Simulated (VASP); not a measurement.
A run of VASP 6.6.1 is set up as follows.

File INCAR:

```
ALGO = Normal
EDIFF = 1E-6
ENCUT = 520
GGA = PE
GGA_COMPAT = F
ISIF = 2
ISMEAR = -1
LASPH = T
LCHARG = F
LREAL = Auto
LWAVE = F
NBANDS = 86
NELECT = 128.0
NELM = 120
PREC = Accurate
SIGMA = 0.01
```

The input KPOINTS:

```
Automatic mesh
0
Gamma
  1 1 1
  0.25 0.25 0.25
```

POSCAR

```
Si16HC16
1.0
   -4.3797050000      4.3797050000     -4.3797050000
    4.3797050000      4.3797050000      4.3797050000
    4.3797050000     -4.3797050000     -4.3797050000
Si C H
16 16 1
Direct
    0.0044157084     -0.0008591903      0.7464209347
    0.0044287229      0.2464815553      0.4991199179
    0.0094378503      0.4868867880      0.2556038592
    0.0097313632      0.7557751036     -0.0134304708
    0.2593554817      0.0001711302      0.4999756833
    0.2563110986      0.2483347623      0.2481582664
    0.2530371338      0.4972555229     -0.0027361432
    0.2562617802      0.7481390870      0.7481495900
    0.5052288910     -0.0003234236      0.2481717376
    0.5035872279      0.2473479378     -0.0026662755
    0.5035936210      0.4974508557      0.7473636923
    0.5051057092      0.7481637462      0.4995954065
    0.7534442388     -0.0033845887     -0.0027686796
    0.7551611353      0.2473324117      0.7473478237
    0.7534590800      0.4972296079      0.4965684903
    0.7456823005      0.7506715635      0.2507848131
    0.0055284545      0.0017002287     -0.0026117056
    0.0042384133      0.2479608786      0.7479482066
    0.0054825610      0.4973339529      0.5016472571
   -0.0059811106      0.7402463180      0.2406269372
    0.2526774064     -0.0044593186      0.7439692856
    0.2527669101      0.2441860810      0.4955654548
    0.2563460324      0.4985771873      0.2493186185
    0.2564776623      0.7493818648     -0.0014516959
    0.5035939635     -0.0032091202      0.4967268343
    0.5044272388      0.2478940933      0.2470809107
    0.5034552555      0.4980218987     -0.0019938558
    0.5044281521      0.7471463261      0.7478754848
    0.7543371072     -0.0005746962      0.2484813475
    0.7556836591      0.2484021184     -0.0005999263
    0.7557568375      0.4994866093      0.7484545192
    0.7542622163      0.7484868273      0.4994972264
   -0.1266266792      0.5866384836      0.0849326610
```

Potentials or basis: VASP PAW PBE potentials, release 64 (Si, C, H).

The run is started by

```bash
$ cat potpaw_PBE.64/Si/POTCAR potpaw_PBE.64/C/POTCAR potpaw_PBE.64/H/POTCAR > POTCAR
$ mpirun -np 1 vasp_std > vasp.out
```

**Question.** Predict the largest force.

**Answer.** 0.042 eV/Å.

Forces in eV/Å, atoms in the order of the input:
```
Si   0.000  0.000 -0.004
Si   0.001  0.004  0.000
Si  -0.006 -0.001  0.003
Si  -0.006 -0.005  0.001
Si  -0.001  0.006 -0.007
Si   0.000  0.001  0.000
Si   0.003  0.001 -0.001
Si  -0.001  0.001 -0.001
Si  -0.002  0.002 -0.004
Si   0.000  0.002 -0.002
Si   0.000  0.003 -0.002
Si  -0.001  0.004 -0.003
Si  -0.004  0.001 -0.005
Si   0.001  0.003 -0.002
Si  -0.004  0.006 -0.002
Si  -0.005  0.000  0.000
C    0.003 -0.001  0.002
C    0.001 -0.003  0.002
C    0.002 -0.001  0.001
C    0.029  0.023 -0.021
C   -0.002  0.000 -0.006
C   -0.001  0.005  0.001
C   -0.003  0.002  0.001
C   -0.003 -0.001 -0.002
C    0.002 -0.002  0.001
C    0.005 -0.006  0.000
C    0.004 -0.004  0.004
C    0.004 -0.002  0.005
C    0.005 -0.007  0.005
C    0.002 -0.004  0.005
C    0.002 -0.004  0.004
C    0.006 -0.004  0.007
H   -0.032 -0.018  0.018
```

Caveat: the k points lie up to 1.01 Å⁻¹ apart, too coarse for converged energies, forces and pressures; the cell carries a net charge on a neutralising background, which shifts energy and pressure.

The PBE single point behind this (33 atoms in its input) needed 1.9 min of wall time on one MPI rank of Intel Xeon 8481C. The host was shared, so the time is rough.
